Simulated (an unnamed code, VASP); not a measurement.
# WC in VASP and in the unnamed code

```
CELL_PARAMETERS angstrom
-2.89841 0.00000 0.00000
-1.44921 -2.51010 0.00000
0.00000 0.00000 12.98284
ATOMIC_POSITIONS crystal
W 0.00000 0.00000 0.59893
W 0.00000 0.00000 0.16334
W 0.00000 0.00000 0.38113
C 0.66667 0.66667 0.05444
C 0.66667 0.66667 0.27223
C 0.66667 0.66667 0.49003
```

Alike in both runs: task single point; functional PBEsol; k mesh 23 × 23 × 7; occupations gaussian, width 0.15 eV; no spin polarisation.

```csv
,VASP,unnamed code
version,VASP 6.6.1,unnamed code
potentials or method,"VASP PAW PBE potentials, release 64 (W_sv, C)","scalar-relativistic, plane waves, PAW"
plane-wave cutoff (eV),520,420
valence electrons in the cell,54,54
```

```tsv
	VASP	unnamed code	unnamed code less VASP
gap on the k mesh at the Fermi level (eV)	none	none	-
pressure (GPa)	-7.4	-8.1	-0.68
traceless stress, the component that is largest in VASP (GPa)	-3.99	-4.04	-0.051
rms of the force components (eV/Å)	1.818	1.824	+0.0058
```

VASP's potentials were made for PBE, not for PBEsol. Atom by atom the forces differ by 0.020 eV/Å (rms over components). A gap of «none» marks a metal or a gap that the smearing closes.

Neither program's run includes spin-orbit coupling.

Time and hardware:

|  | VASP | unnamed code |
| --- | --- | --- |
| wall time | not given | 38 s |
| run on | 1 core | 2 threads |
| processor | Intel Xeon 8259CL | Intel Xeon Platinum 8488C (Sapphire Rapids) |
| launch command | `mpirun -np 1 vasp_std > vasp.out` | `dft run input.yaml --threads 2 --pin off --max-ram 5120MiB --backend cpu --events-out ev --progress --plain --runs-dir out` |

Each time is that of a single run on a host shared with other jobs, which can slow it. A run may also have computed things that aren't shown. The unnamed code was a development build.
